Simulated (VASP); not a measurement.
Wanted: the native input for a VASP 6.6.1 run.

```yaml
Task: relaxation of cell and atoms
Functional: PBE
Potentials_or_basis: VASP PAW PBE potentials, release 64 (Ni)
Cutoff: 600 eV
k_mesh: 19 × 19 × 19
Occupations: fermi-dirac, width 0.05 eV
Spin: collinear spin, ferromagnetic start
Starting_moments: "[1.0] μB"
Target_pressure: -0.94 GPa
Dipole_correction: no
Further_INCAR_settings: ALGO = Normal; EDIFF = 1e-07; IBRION = 2; EDIFFG = -0.005; NSW = 60; ISIF = 3
```

The structure of Ni lies in POSCAR:

```
Ni
1.0
   -1.3990699120      1.3990699120      1.3990699120
    1.3990699120     -1.3990699120      1.3990699120
    1.3990699120      1.3990699120     -1.3990699120
Ni
1
Direct
    0.0000000000      0.0000000000      0.0000000000
```

This isn't the form of Ni at room conditions, which is fcc.

One way to write it, as run:

INCAR

```
SYSTEM = Ni
ALGO = Normal
EDIFF = 1E-7
EDIFFG = -0.005
ENCUT = 600
GGA = PE
IBRION = 2
ISIF = 3
ISMEAR = -1
ISPIN = 2
LASPH = .True.
LCHARG = .False.
LMAXMIX = 4
LORBIT = 11
LREAL = .False.
LWAVE = .False.
MAGMOM = 1
NELM = 150
NSW = 60
PREC = Accurate
PSTRESS = -9.399999999999999
SIGMA = 0.05
```

KPOINTS

```
k-points
0
Gamma
  19 19 19
  0 0 0
```

Potentials or basis: VASP PAW PBE potentials, release 64 (Ni).

The run is started by

```sh
$ cat potpaw_PBE.64/Ni/POTCAR > POTCAR
$ mpirun -np 1 vasp_std > vasp.out
```

It gave:

- Relaxed volume: 11.03 Å³/atom
- Relaxed cell: a = 2.429 Å, b = 2.429 Å, c = 2.429 Å, α = 109.47°, β = 109.47°, γ = 109.47°
- Space group after relaxing (to 0.1 Å): Im-3m (No. 229)
- Energy change on relaxing (the run minimises the enthalpy): +0.1 meV/atom
- Ionic steps: 3
- Pressure after relaxing: -0.9 GPa
- Net moment: 0.54 μB per cell
- Site moments: Ni +0.55 μB
- Valence electrons inside the program's atomic spheres: Ni 9.29

Caveat: the cell is relaxed towards a set pressure, so the run minimises the enthalpy, not the energy.

It took 3.6 min on 1 thread of Intel Xeon 8259CL, with other jobs on the host, peak memory 0.18 GiB.
